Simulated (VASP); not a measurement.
# Fe (Fd-3m) in VASP: notebook

Runs on Fe. Level: PBEsol. Tasks: single point.

Program: VASP 6.6.1. These are calculated values, not measurements. Logs are shortened: lines on timing, memory, paths and dates and some standing lists are left out, and cuts for length are marked.

## (1) The cell of the first run

It takes space group Fd-3m (No. 227, cubic). The conventional cell has a = 4.534 Å, b = 4.534 Å, c = 4.534 Å, α = 90.00°, β = 90.00°, γ = 90.00°. Within 2.6 Å of Fe (site symmetry -43m) lie 4 Fe at 1.96 Å.

This isn't the form of Fe at room conditions, which is bcc.

## (2) Single point, PBEsol, collinear spin, ferromagnetic start (11.65 Å³/atom)

Contents of INCAR:

```
PREC = Accurate
ENCUT = 520
EDIFF = 1E-7
ISMEAR = -1
SIGMA = 0.08
LREAL = False
LASPH = True
NELM = 150
ALGO = Normal
ISIF = 2
LWAVE = False
LCHARG = False
ISPIN = 2
MAGMOM = 2.5 2.5
LORBIT = 11
LMAXMIX = 4
GGA = PS
NBANDS = 19
```

Contents of KPOINTS:

```
Automatic mesh
0
Gamma
  15 15 15
```

Contents of POSCAR:

```
Fe
1.0
    0.0000000000      2.2671956955      2.2671956955
    2.2671956955      0.0000000000      2.2671956955
    2.2671956955      2.2671956955      0.0000000000
Fe
2
Direct
   -0.1250000000     -0.1250000000     -0.1250000000
    0.1250000000      0.1250000000      0.1250000000
```

Potentials or basis: VASP PAW PBE potentials, release 64 (Fe).

Run with:

```console
$ cat potpaw_PBE.64/Fe/POTCAR > POTCAR
$ mpirun -np 1 vasp_std > vasp.out
```

OUTCAR:

```text
PREC = Accurate
   ENCUT = 520
   EDIFF = 1E-7
   ISMEAR = -1
   LREAL = False
   LASPH = True
   NELM = 150
   ISIF = 2
   ISPIN = 2
   LORBIT = 11
   GGA = PS

 ion  position               nearest neighbor table
   1  0.875  0.875  0.875-   2 1.96   2 1.96   2 1.96   2 1.96
   2  0.125  0.125  0.125-   1 1.96   1 1.96   1 1.96   1 1.96

  LATTYP: Found a face centered cubic cell.
 ALAT       =     4.5343913910

  Lattice vectors:

 A1 = (   0.0000000000,   2.2671956955,   2.2671956955)
 A2 = (   2.2671956955,   0.0000000000,   2.2671956955)
 A3 = (   2.2671956955,   2.2671956955,   0.0000000000)

Analysis of symmetry for initial positions (statically):
=====================================================================
 Subroutine PRICEL returns:
 Original cell was already a primitive cell.

 Routine SETGRP: Setting up the symmetry group for a
 face centered cubic supercell.

 Subroutine GETGRP returns: Found 48 space group operations
 (whereof 12 operations were pure point group operations)
 out of a pool of 48 trial point group operations.

The static configuration has the point symmetry D_3d.
 The point group associated with its full space group is O_h .

Analysis of symmetry for dynamics (positions and initial velocities):
=====================================================================
 Subroutine PRICEL returns:
 Original cell was already a primitive cell.

 Routine SETGRP: Setting up the symmetry group for a
 face centered cubic supercell.

 Subroutine GETGRP returns: Found 48 space group operations
 (whereof 12 operations were pure point group operations)
 out of a pool of 48 trial point group operations.

The dynamic configuration has the point symmetry D_3d.
 The point group associated with its full space group is O_h .

Analysis of structural, dynamic, and magnetic symmetry:
=====================================================================
 Subroutine PRICEL returns:
 Original cell was already a primitive cell.

 Routine SETGRP: Setting up the symmetry group for a
 face centered cubic supercell.

 Subroutine GETGRP returns: Found 48 space group operations
 (whereof 12 operations were pure point group operations)
 out of a pool of 48 trial point group operations.

The overall configuration has the point symmetry D_3d.
 The point group associated with its full space group is O_h .

 Subroutine INISYM returns: Found 48 space group operations
 (whereof 12 operations are pure point group operations),
 and found     1 'primitive' translations

----------------------------------------------------------------------------------------

                                     Primitive cell

  volume of cell :      23.3076

  direct lattice vectors                    reciprocal lattice vectors
     0.000000000  2.267195695  2.267195695    -0.220536763  0.220536763  0.220536763
     2.267195695  0.000000000  2.267195695     0.220536763 -0.220536763  0.220536763
     2.267195695  2.267195695  0.000000000     0.220536763  0.220536763 -0.220536763

  length of vectors
     3.206298901  3.206298901  3.206298901     0.381980879  0.381980879  0.381980879

  position of ions in fractional coordinates (direct lattice)
     0.875000000  0.875000000  0.875000000
     0.125000000  0.125000000  0.125000000

  ion indices of the primitive-cell ions
   primitive index   ion index
                 1           1
                 2           2

----------------------------------------------------------------------------------------

 KPOINTS: Automatic mesh

Automatic generation of k-mesh.
 Grid dimensions read from file:
 generate k-points for:   15   15   15

 Generating k-lattice:

  Cartesian coordinates                     Fractional coordinates (reciprocal lattice)
    -0.014702451  0.014702451  0.014702451     0.066666667  0.000000000  0.000000000
     0.014702451 -0.014702451  0.014702451     0.000000000  0.066666667  0.000000000
     0.014702451  0.014702451 -0.014702451     0.000000000  0.000000000  0.066666667

  Length of vectors
     0.025465392  0.025465392  0.025465392

  Shift w.r.t. Gamma in fractional coordinates (k-lattice)
     0.000000000  0.000000000  0.000000000

 Subroutine IBZKPT returns following result:
 ===========================================

 Found    120 irreducible k-points:

 Following reciprocal coordinates:
            Coordinates               Weight
  0.000000  0.000000  0.000000      1.000000
  0.066667  0.000000  0.000000      8.000000
  0.133333  0.000000  0.000000      8.000000
  0.200000  0.000000  0.000000      8.000000
  0.266667  0.000000  0.000000      8.000000
  0.333333  0.000000  0.000000      8.000000
[... 16 lines left out ...]
  0.133333  0.133333  0.000000      6.000000
  0.200000  0.133333  0.000000     24.000000
 [... further k-points ...]
   k-points           NKPTS =    120   k-points in BZ     NKDIM =    120   number of bands    NBANDS=     19
   number of dos      NEDOS =    301   number of ions     NIONS =      2
   total plane-waves  NPLWV =  13824
   dimension x,y,z NGX =    24 NGY =   24 NGZ =   24
   dimension x,y,z NGXF=    48 NGYF=   48 NGZF=   48
   ions per type =               2
   NGX,Y,Z   is equivalent  to a cutoff of  12.44, 12.44, 12.44 a.u.
   NGXF,Y,Z  is equivalent  to a cutoff of  24.89, 24.89, 24.89 a.u.
 SYSTEM =  unknown system
   PREC   = accura    normal or accurate (medium, high low for compatibility)
   ISTART =      0    job   : 0-new  1-cont  2-samecut
   ICHARG =      2    charge: 1-file 2-atom 10-const
   ISPIN  =      2    spin polarized calculation?
   LNONCOLLINEAR =      F non collinear calculations
   LSORBIT =      F    spin-orbit coupling
   LASPH  =      T    aspherical Exc in radial PAW
   ENCUT  =  520.0 eV  38.22 Ry    6.18 a.u.   5.96  5.96  5.96*2*pi/ulx,y,z
   NELM   =    150;   NELMIN=  2; NELMDL= -5     # of ELM steps
   EDIFF  = 0.1E-06   stopping-criterion for ELM
   LREAL  =      F    real-space projection
   EDIFFG = 0.1E-05   stopping-criterion for IOM
   NSW    =      0    number of steps for IOM
   IBRION =     -1    ionic relax: 0-MD 1-quasi-New 2-CG
   NFREE  =      0    steps in history (QN), initial steepest desc. (CG)
   ISIF   =      2    stress and relaxation
   ISYM   =      2    0-nonsym 1-usesym 2-fastsym
   POTIM  = 0.5000    time-step for ionic-motion
   TEBEG  =    0.0;   TEEND  =   0.0 temperature during run
   PSTRESS=    0.0 pullay stress
   NELECT =      16.0000    total number of electrons
   NUPDOWN=      -1.0000    fix difference up-down
   EMIN   =  10.00;   EMAX   =-10.00  energy-range for DOS
   EFERMI =   0.00;   METHOD = LEGACY
   ISMEAR =    -1;   SIGMA  =   0.08  broadening in eV -4-tet -1-fermi 0-gaus
   EFERMI_NEDOS =   21; number of points for ismear=-14 and -15
   IALGO  =     38    algorithm
   IMIX   =      4    mixing-type and parameters
     AMIX     =   0.40;   BMIX     =  1.00
     AMIX_MAG =   1.60;   BMIX_MAG =  1.00
  volume/ion in A,a.u.               =      11.65        78.64
  Fermi-wavevector in a.u.,A,eV,Ry     =   1.444162  2.729070 28.376351  2.085603
  Thomas-Fermi vector in A             =   2.562488
   LORBIT       =     11    0 simple, 1 ext, 2 COOP (PROOUT), +10 PAW based schemes
   GGA     = PS    functional components
   LHFCALC =     F    Hartree Fock is set to
   AEXX    =    0.0000 exact exchange contribution
   IVDW    =     0    specifies the selected vdW correction
   LEPSILON=     F    determine dielectric tensor
   LRPA    =     F    only Hartree local field effects (RPA)
 spin polarized calculation
  energy-cutoff  :      520.00
  volume of cell :       23.31
 maximum number of plane-waves:       639
   NGX = 11   NGY = 11   NGZ = 11

 number of electron      16.0000003 magnetization       0.0000155

 number of electron      16.0000003 magnetization      -0.0000405

 Free energy of the ion-electron system (eV)
  ---------------------------------------------------
  ext. energy  EPLUGINS =         0.00000000
  ---------------------------------------------------
  free energy    TOTEN  =       -14.89152713 eV

  energy without entropy =      -14.85122904  energy(sigma->0) =      -14.87137809

 E-fermi :   5.4783     XC(G=0): -12.8375

 val. band max:        5.4765522774   @ k =   0.4667   0.3333   0.1333
 cond. band min:       5.4799803691   @ k =   0.3333   0.1333   0.0667
 fundamental gap:      0.0034280917
 Fermi energy:         5.4783292916

 spin component 1

 k-point     1 :       0.0000    0.0000    0.0000
  band No.  band energies     occupation
      1      -2.3115      1.00000
      2       1.7629      1.00000
      3       1.7629      1.00000
      4       2.3793      1.00000
      5       2.3793      1.00000
      6       2.3793      1.00000
[... 11 lines left out ...]
     18      22.6491      0.00000
     19      25.4748      0.00000
[... 485 lines left out ...]
 k-point    24 :       0.2000    0.1333    0.0000
  band No.  band energies     occupation
      1      -1.3629      1.00000
      2       1.1278      1.00000
      3       2.0489      1.00000
      4       2.4427      1.00000
      5       2.4956      1.00000
      6       3.1281      1.00000
[... 11 lines left out ...]
     18      26.0417      0.00000
     19      28.1121      0.00000

 [... further k-points ...]

 spin component 2

 k-point     1 :       0.0000    0.0000    0.0000
  band No.  band energies     occupation
      1      -2.3115      1.00000
      2       1.7629      1.00000
      3       1.7629      1.00000
      4       2.3793      1.00000
      5       2.3793      1.00000
      6       2.3793      1.00000
[... 11 lines left out ...]
     18      22.6491      0.00000
     19      25.4748      0.00000
[... 485 lines left out ...]
 k-point    24 :       0.2000    0.1333    0.0000
  band No.  band energies     occupation
      1      -1.3629      1.00000
      2       1.1278      1.00000
      3       2.0488      1.00000
      4       2.4426      1.00000
      5       2.4956      1.00000
      6       3.1281      1.00000
[... 11 lines left out ...]
     18      26.0417      0.00000
     19      28.1121      0.00000

 [... further k-points ...]
[... 5 lines left out ...]
  --------------------------------------------------------------------------------------
  -------------------------------------------------------------------------------------
  Total        5.7616958      5.7616958      5.7616958     -0.0000000      0.0000000     -0.0000000
  in kB      396.0626481    396.0626481    396.0626481     -0.0000000      0.0000000     -0.0000000
  external PRESSURE =     396.0626481 kB  Pullay stress =       0.0000000 kB

 VOLUME and BASIS-vectors are now :
 -----------------------------------------------------------------------------
  energy-cutoff  :      520.00
  volume of cell :       23.31
      direct lattice vectors                 reciprocal lattice vectors
     0.000000000  2.267195695  2.267195695    -0.220536763  0.220536763  0.220536763
     2.267195695  0.000000000  2.267195695     0.220536763 -0.220536763  0.220536763
     2.267195695  2.267195695  0.000000000     0.220536763  0.220536763 -0.220536763

 POSITION                                       TOTAL-FORCE (eV/Angst)
 -----------------------------------------------------------------------------------
      3.96759      3.96759      3.96759        -0.000000     -0.000000     -0.000000
      0.56680      0.56680      0.56680         0.000000      0.000000      0.000000
 -----------------------------------------------------------------------------------
    total drift:                                0.000000      0.000000      0.000000

  FREE ENERGIE OF THE ION-ELECTRON SYSTEM (eV)
  ---------------------------------------------------
  free  energy   TOTEN  =       -14.8915271278 eV

  energy  without entropy=      -14.8512290432  energy(sigma->0) =      -14.87137809

 total charge

# of ion       s       p       d       tot
------------------------------------------
    1        0.673   0.581   6.716   7.970
    2        0.673   0.581   6.716   7.970
--------------------------------------------------
tot          1.346   1.161  13.433  15.940

 magnetization (x)

# of ion       s       p       d       tot
------------------------------------------
    1        0.000  -0.000  -0.000  -0.000
    2        0.000  -0.000  -0.000  -0.000
--------------------------------------------------
tot          0.000  -0.000  -0.000  -0.000
```

It took 35 s on 1 thread of Intel Xeon 6975P-C (Granite Rapids), shared host; peak memory 0.2 GiB.

Results:

* Free energy: -14.8915 eV
* Pressure: 39.6 GPa
* Band gap on the k mesh: zero (filled and empty bands overlap)
* Net moment: 0.00 μB per cell
* Valence electrons inside the program's atomic spheres: Fe 7.97

Levels at points of the mesh, in eV from the Fermi level:
Spin up:
```
           k point  band 5  band 6  band 7  band 8  band 9  band 10  band 11  band 12
(0.00, 0.00, 0.00)   -3.10   -3.10   -0.52   -0.52   -0.52     1.71     1.71    16.39
```
Spin down:
```
           k point  band 6  band 7  band 8  band 9  band 10  band 11
(0.00, 0.00, 0.00)   -3.10   -0.52   -0.52   -0.52     1.71     1.71
```

Caveat: atoms lie so close that the PAW spheres overlap strongly, which falsifies energies and pressures; the cell stands under pressure; the PAW data sets were made with another functional, which shifts forces and pressure a little.

(Part 1 of 2 ends here.)
